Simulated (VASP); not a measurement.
A run of VASP 6.6.1 is set up as follows.

File INCAR:

```
SYSTEM = WS2
ALGO = Normal ; DIPOL = 0.5 0.5 0.378
EDIFF = 1E-6 ; ENCUT = 400
GGA = PS ; GGA_COMPAT = .FALSE.
IDIPOL = 3 ; ISIF = 2
ISMEAR = 0 ; IVDW = 12
LASPH = .TRUE. ; LCHARG = .FALSE.
LDIPOL = .TRUE. ; LREAL = .FALSE.
LWAVE = .FALSE. ; NBANDS = 20
NELM = 120 ; NELMDL = -8
PREC = Accurate ; SIGMA = 0.04
```

KPOINTS

```
k-points
0
G
  12 12 1
  0 0 0
```

Contents of POSCAR:

```
WS2
1.0
    3.1238468293      0.0000000000      0.0000000000
   -1.5619234146      2.7053307117      0.0000000000
    0.0000000000      0.0000000000     24.5400000000
S W
2 1
Direct
    0.6666666667      0.3333333333      0.3135535485
    0.6666666667      0.3333333333      0.4414901636
    0.3333333333      0.6666666667      0.3776360290
```

Potentials or basis: VASP PAW PBE potentials, release 64 (S, W_sv).

Launch:

```sh
$ cat potpaw_PBE.64/S/POTCAR potpaw_PBE.64/W_sv/POTCAR > POTCAR
$ mpirun -np 1 vasp_std > vasp.out
```

(1) Predict the dispersion energy per atom.

(2) What does it give for the band gap on the k mesh?

(3) Estimate the largest force.

Results:

(1) -0.252 eV.

(2) 2.00 eV, indirect (least direct gap 2.03 eV).

(3) 0.125 eV/Å.

Caveat: the PAW data sets were made with another functional, which shifts forces and pressure a little; spin-orbit coupling is left out, which moves the levels of the heavy elements.

The PBEsol+D3(BJ) single point behind this (3 atoms in its input) took 68 s (wall time) on one MPI rank of AMD EPYC 7R13 (Zen 3). The host was shared, so the time is rough.
